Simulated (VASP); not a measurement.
ErCl: relaxation of shape and atoms at fixed volume with PBE

Crystal: ErCl.

```xyz
2
Lattice="3.3788 0.0000 0.0000 -1.6894 2.9261 0.0000 0.0000 0.0000 4.2382" Properties=species:S:1:pos:R:3 pbc="T T T"
Er    0.0000    0.0000    2.1191
Cl    1.6894    0.9754    0.0000
```

```
Program                : VASP 6.6.1
Task                   : relaxation of shape and atoms at fixed volume
Functional             : PBE
Potentials or basis    : VASP PAW PBE potentials, release 64 (Er_3, Cl), 4f in core
Cutoff                 : 500 eV
k mesh                 : 18 × 18 × 14
Occupations            : gaussian, width 0.1 eV
Spin                   : no spin polarisation
Dipole correction      : no
Mended                 : yes
Further INCAR settings : ALGO = Normal; EDIFF = 1e-07; IBRION = 2; EDIFFG = -0.01; NSW = 50; ISIF = 4
```

- Energy gained by relaxing: 0.2 meV/atom
- Ionic steps: 3
- Pressure after relaxing: 3.4 GPa
- Band gap on the k mesh: zero (bands 8 and 9 overlap by 0.06 eV)

Step by step:
| step | energy change (eV) | largest force (eV/Å) | pressure (GPa) | volume (Å³) |
| --- | --- | --- | --- | --- |
| 1 | 0.0000 | 0.0000 | 3.54 | 41.90 |
| 2 | -0.0004 | 0.0000 | 3.48 | 41.90 |
| 3 | -0.0005 | 0.0000 | 3.45 | 41.90 |

Final structure:
```xyz
2
Lattice="3.3872 0.0000 0.0000 -1.6936 2.9334 0.0000 0.0000 0.0000 4.2171" Properties=species:S:1:pos:R:3 pbc="T T T"
Er   -1.6936    2.9334    2.1085
Cl    1.6936    0.9778    0.0000
```

Levels at points of the mesh, in eV from the Fermi level:
```tsv
k point	band 5	band 6	band 7	band 8	band 9	band 10	band 11	band 12
(0.00, 0.00, 0.00)	-7.05	-5.48	-5.48	-3.43	0.43	2.06	2.06	3.45
(0.50, 0.00, 0.00)	-8.79	-7.42	-5.95	-1.82	1.69	1.82	2.09	3.62
(0.00, 0.00, 0.50)	-8.95	-5.46	-5.46	-0.94	1.20	1.20	3.00	3.00
(0.50, 0.00, 0.50)	-8.23	-7.47	-6.35	-1.30	1.16	2.06	4.47	4.79
```

It took 5.2 min on 1 thread of Intel(R) Xeon(R) Platinum 8375C CPU @ 2.90GHz (Ice Lake), on a shared host, peak memory 0.29 GiB.

Caveat: spin-orbit coupling is left out, which moves the levels of the heavy elements; the 4f electrons are frozen in the core, so they carry no moment and show no levels; the run has no spin polarisation. With open d or f shells a metallic result of PBE can be an artefact of self-interaction; +U or a hybrid may open a gap.
